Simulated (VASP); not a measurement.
Crystal: Cs3Pr.

```
Cs Pr
1.0
     0.00000    4.67149    4.67149
     4.67149    0.00000    4.67149
     4.67149    4.67149    0.00000
Cs Pr
3 1
Direct
  0.00000 0.00000 0.00000
  0.25000 0.25000 0.25000
  0.75000 0.75000 0.75000
  0.50000 0.50000 0.50000
```

The cell was generated, and may not be a known phase.

- Program: VASP 6.6.1
- Task: relaxation of cell and atoms
- Functional: PBE
- Potentials or basis: VASP PAW PBE potentials, release 64 (Cs_sv, Pr_3), 4f in core
- Cutoff: 500 eV
- k mesh: 4 × 4 × 4
- Occupations: gaussian, width 0.2 eV
- Spin: no spin polarisation

At the start: pressure 2.8 GPa; volume 50.97 Å³/atom.

**Question.** Where does the relaxation end?

**Answer.** Over 4 steps the energy falls by 178.9 meV/atom and the volume is 77.19 Å³/atom (+51.4 %); space group Fm-3m (No. 225, to 0.1 Å) before and after.

The path:
```csv
step,energy change (eV),largest force (eV/Å),pressure (GPa),volume (Å³)
1,0.0000,0.0000,2.82,203.89
2,-0.3775,0.0000,1.64,231.56
3,-0.6998,0.0000,0.27,291.53
4,-0.7158,0.0000,0.04,308.76
```

Final structure:
```yaml
crystal:
  lattice:
    - [0.00000, 5.36453, 5.36453]
    - [5.36453, 0.00000, 5.36453]
    - [5.36453, 5.36453, 0.00000]
  atoms:
    - { symbol: Cs, position: [0.00000, 0.00000, 0.00000] }
    - { symbol: Cs, position: [0.25000, 0.25000, 0.25000] }
    - { symbol: Cs, position: [0.75000, 0.75000, 0.75000] }
    - { symbol: Pr, position: [0.50000, 0.50000, 0.50000] }
```

Caveat: the volume moved by over 15 % at a fixed basis, so the end points are rough.

Timing: the PBE cell relaxation behind this (4 atoms in its input) took 3.3 min (wall time) on one MPI rank of Intel Xeon Platinum 8488C (Sapphire Rapids). Command: `mpirun -np 1 vasp_std > vasp.out`. The host was shared, so the time is rough.
